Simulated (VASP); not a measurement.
# La2N3O (R-3m) in VASP: single point with PBE

Aim: the single point of La2N3O with PBE.

All numbers are computed with VASP 6.6.1; they aren't measurements. Logs are shortened: lines on timing, memory, paths and dates and some standing lists are left out, and cuts for length are marked.

### Step 1. The cell of the first run

Symmetry: R-3m, No. 166, trigonal system. Conventional cell: a = 6.056 Å, b = 6.056 Å, c = 9.259 Å, α = 90.00°, β = 90.00°, γ = 120.00°. La (site symmetry 3m) has 3 N at 2.27 Å and 1 O at 2.99 Å within 3.0 Å. Within 3.1 Å of N (site symmetry 2/m) lie 2 La at 2.27 Å and 2 O at 2.33 Å and 4 N at 3.03 Å. Within 3.1 Å of O (site symmetry -3m) lie 6 N at 2.33 Å and 2 La at 2.99 Å.

The cell was generated, and may not be a known phase.

### Step 2. Single point, PBE

Contents of INCAR:

```
PREC     = Accurate       # precision mode
ENCUT    = 600            # plane-wave cutoff, eV
EDIFF    = 1E-6           # SCF threshold, eV
ISMEAR   = 0              # smearing method
SIGMA    = 0.2            # smearing width, eV
LREAL    = F              # projectors in reciprocal space
LASPH    = T              # aspherical terms in the spheres
NELM     = 200            # most SCF steps
ALGO     = Normal         # electronic algorithm
ISIF     = 2              # what is computed and relaxed
LWAVE    = F              # write WAVECAR
LCHARG   = F              # write CHGCAR
GGA      = PE             # functional
NBANDS   = 30             # bands
GGA_COMPAT= F            
LMAXMIX  = 6              # l up to which the mixer works
```

Contents of KPOINTS:

```
regular mesh
0
Gamma
  4 4 4
```

Contents of POSCAR:

```
La2N3O
1.0
    3.0282336971      1.7483515389      3.0864080117
   -3.0282336971      1.7483515389      3.0864080117
    0.0000000000     -3.4967030816      3.0864080095
La N O
2 3 1
Direct
    0.1768581143      0.1768581143      0.1768581143
    0.8231418857      0.8231418857      0.8231418857
    0.5000000000      0.5000000000      0.0000000000
    0.5000000000      0.0000000000      0.5000000000
    0.0000000000      0.5000000000      0.5000000000
    0.5000000000      0.5000000000      0.5000000000
```

Potentials or basis: VASP PAW PBE potentials, release 64 (La, N, O).

Launch:

```bash
> cat potpaw_PBE.64/La/POTCAR potpaw_PBE.64/N/POTCAR potpaw_PBE.64/O/POTCAR > POTCAR
> mpirun -np 1 vasp_std > vasp.out
```

OUTCAR:

```text
PREC = Accurate
   ENCUT = 600
   EDIFF = 1E-6
   ISMEAR = 0
   LREAL = F
   LASPH = T
   NELM = 200
   ISIF = 2
   GGA = PE

 ion  position               nearest neighbor table
   1  0.177  0.177  0.177-   4 2.27   5 2.27   3 2.27   2 3.28   2 3.50   2 3.50   2 3.50
   2  0.823  0.823  0.823-   4 2.27   5 2.27   3 2.27   1 3.28   1 3.50   1 3.50   1 3.50
   3  0.500  0.500  0.000-   1 2.27   2 2.27
   4  0.500  0.000  0.500-   1 2.27   2 2.27
   5  0.000  0.500  0.500-   1 2.27   2 2.27
   6  0.500  0.500  0.500-

  LATTYP: Found a trigonal (rhomboedric) cell.
 ALAT       =     4.6639947301
 COS(alpha) =     0.1568736368

  Lattice vectors:

 A1 = (   3.0282336971,   1.7483515389,   3.0864080117)
 A2 = (  -3.0282336971,   1.7483515389,   3.0864080117)
 A3 = (   0.0000000000,  -3.4967030816,   3.0864080095)

Analysis of symmetry for initial positions (statically):
=====================================================================
 Subroutine PRICEL returns:
 Original cell was already a primitive cell.

 Routine SETGRP: Setting up the symmetry group for a
 trigonal (rhombohedral) supercell.

 Subroutine GETGRP returns: Found 12 space group operations
 (whereof 12 operations were pure point group operations)
 out of a pool of 12 trial point group operations.

The static configuration has the point symmetry D_3d.

Analysis of symmetry for dynamics (positions and initial velocities):
=====================================================================
 Subroutine PRICEL returns:
 Original cell was already a primitive cell.

 Routine SETGRP: Setting up the symmetry group for a
 trigonal (rhombohedral) supercell.

 Subroutine GETGRP returns: Found 12 space group operations
 (whereof 12 operations were pure point group operations)
 out of a pool of 12 trial point group operations.

The dynamic configuration has the point symmetry D_3d.

 Subroutine INISYM returns: Found 12 space group operations
 (whereof 12 operations are pure point group operations),
 and found     1 'primitive' translations

----------------------------------------------------------------------------------------

                                     Primitive cell

  volume of cell :      98.0444

  direct lattice vectors                    reciprocal lattice vectors
     3.028233697  1.748351539  3.086408012     0.165112752  0.095327892  0.108000411
[... 85 lines left out ...]
   NSW    =      0    number of steps for IOM
   IBRION =     -1    ionic relax: 0-MD 1-quasi-New 2-CG
   NFREE  =      0    steps in history (QN), initial steepest desc. (CG)
   ISIF   =      2    stress and relaxation
   ISYM   =      2    0-nonsym 1-usesym 2-fastsym
   POTIM  = 0.5000    time-step for ionic-motion
   TEBEG  =    0.0;   TEEND  =   0.0 temperature during run
   PSTRESS=    0.0 pullay stress
   NELECT =      43.0000    total number of electrons
   NUPDOWN=      -1.0000    fix difference up-down
   EMIN   =  10.00;   EMAX   =-10.00  energy-range for DOS
   EFERMI =   0.00;   METHOD = LEGACY
   ISMEAR =     0;   SIGMA  =   0.20  broadening in eV -4-tet -1-fermi 0-gaus
   EFERMI_NEDOS =   21; number of points for ismear=-14 and -15
   IALGO  =     38    algorithm
   IMIX   =      4    mixing-type and parameters
     AMIX     =   0.40;   BMIX     =  1.00
     AMIX_MAG =   1.60;   BMIX_MAG =  1.00
  volume/ion in A,a.u.               =      16.34       110.27
  Fermi-wavevector in a.u.,A,eV,Ry     =   1.243818  2.350475 21.049335  1.547083
  Thomas-Fermi vector in A             =   2.378112
   LORBIT       =      0    0 simple, 1 ext, 2 COOP (PROOUT), +10 PAW based schemes
   GGA     = PE    functional components
   LHFCALC =     F    Hartree Fock is set to
   AEXX    =    0.0000 exact exchange contribution
   IVDW    =     0    specifies the selected vdW correction
   LEPSILON=     F    determine dielectric tensor
   LRPA    =     F    only Hartree local field effects (RPA)
 non-spin polarized calculation
 Gauss-broadening in eV      SIGMA  =   0.20
  energy-cutoff  :      600.00
  volume of cell :       98.04
 maximum number of plane-waves:      3294
 NGX is ok and might be reduce to    40

 number of electron      42.9999997 magnetization

 Free energy of the ion-electron system (eV)
  ---------------------------------------------------
  ext. energy  EPLUGINS =         0.00000000
  ---------------------------------------------------
  free energy    TOTEN  =       -37.48784546 eV

  energy without entropy =      -37.44490104  energy(sigma->0) =      -37.46637325

 E-fermi :   5.9960     XC(G=0): -10.3604

 val. band max:        5.9697860945   @ k =   0.5000   0.5000   0.0000
 cond. band min:       5.9994373010   @ k =   0.5000   0.5000   0.2500
 fundamental gap:      0.0296512065
 Fermi energy:         5.9960475151

 k-point     1 :       0.0000    0.0000    0.0000
  band No.  band energies     occupation
      1     -25.1639      2.00000
      2     -24.7661      2.00000
      3     -11.5445      2.00000
      4      -9.9395      2.00000
      5      -9.9395      2.00000
      6      -9.6809      2.00000
[... 418 lines left out ...]
     29       9.6923      0.00000
     30       9.6967      0.00000

------------------------ aborting loop because EDIFF is reached ----------------------------------------

  FORCE on cell =-STRESS in cart. coord.  units (eV):
  Direction    XX          YY          ZZ          XY          YZ          ZX
  --------------------------------------------------------------------------------------
  -------------------------------------------------------------------------------------
  Total       -0.0364578     -0.0364578     -0.5208041      0.0000000      0.0000000     -0.0000000
  in kB       -0.5957689     -0.5957689     -8.5106410      0.0000000      0.0000000     -0.0000000
  external PRESSURE =      -3.2340596 kB  Pullay stress =       0.0000000 kB

 VOLUME and BASIS-vectors are now :
 -----------------------------------------------------------------------------
  energy-cutoff  :      600.00
  volume of cell :       98.04
      direct lattice vectors                 reciprocal lattice vectors
     3.028233697  1.748351539  3.086408012     0.165112752  0.095327892  0.108000411
    -3.028233697  1.748351539  3.086408012    -0.165112752  0.095327892  0.108000411
     0.000000000 -3.496703082  3.086408009     0.000000000 -0.190655784  0.108000411

 POSITION                                       TOTAL-FORCE (eV/Angst)
 -----------------------------------------------------------------------------------
      0.00000     -0.00000      1.63757        -0.000000     -0.000000      0.056922
      0.00000     -0.00000      7.62166        -0.000000      0.000000     -0.056922
      0.00000      1.74835      3.08641        -0.000000      0.000000     -0.000000
      1.51412     -0.87418      3.08641         0.000000      0.000000      0.000000
     -1.51412     -0.87418      3.08641        -0.000000      0.000000     -0.000000
      0.00000     -0.00000      4.62961        -0.000000      0.000000      0.000000
 -----------------------------------------------------------------------------------
    total drift:                                0.000000      0.000000      0.000000

  FREE ENERGIE OF THE ION-ELECTRON SYSTEM (eV)
  ---------------------------------------------------
  free  energy   TOTEN  =       -37.4878454628 eV

  energy  without entropy=      -37.4449010382  energy(sigma->0) =      -37.46637325
```

stdout:

```text
POSCAR found type information on POSCAR LaN O
 POSCAR found :  3 types and       6 ions
 scaLAPACK will be used
 LDA part: xc-table for (Slater+PW92), standard interpolation
 POSCAR, INCAR and KPOINTS ok, starting setup
 FFT: planning ... GRIDC
 FFT: planning ... GRID_SOFT
 FFT: planning ... GRID
 WAVECAR not read
 entering main loop
```

It took 1.7 min on 1 thread of Intel Xeon (Emerald Rapids), shared host; peak memory 0.27 GiB.

Results:

- Free energy: -37.4878 eV
- Pressure: -0.3 GPa
- Largest force: 0.057 eV/Å
- Band gap on the k mesh: zero (an odd number of electrons rules out a gap without spin polarisation)

Forces in eV/Å, atoms in the order of the input:
```
La   0.000  0.000  0.057
La   0.000  0.000 -0.057
N    0.000  0.000  0.000
N    0.000  0.000  0.000
N    0.000  0.000  0.000
O    0.000  0.000  0.000
```

Stress tensor (GPa, compression positive):
```
-0.06  0.00  0.00
 0.00 -0.06  0.00
 0.00  0.00 -0.85
```

Levels at points of the mesh, in eV from the Fermi level:
```
           k point  band 17  band 18  band 19  band 20  band 21  band 22  band 23  band 24  band 25  band 26
(0.00, 0.00, 0.00)    -2.42    -0.89    -0.89    -0.20     0.27     1.70     1.70     1.80     1.87     3.14
(0.50, 0.00, 0.00)    -1.61    -1.57    -1.07    -0.78    -0.78    -0.72     1.50     1.75     2.92     3.04
(0.50, 0.50, 0.00)    -1.54    -1.10    -0.75    -0.70    -0.67    -0.54    -0.03     1.70     2.95     3.19
(0.50, 0.50, 0.50)    -1.84    -1.84    -1.13    -1.13    -0.07     0.14     0.14     0.46     3.08     3.35
```

Caveat: spin-orbit coupling is left out, which moves the levels of the heavy elements; an odd number of electrons without spin polarisation forces a metal; a magnetic or distorted state may lie lower.

The gap in the log of VASP goes by the Fermi energy; the results here count the filled bands.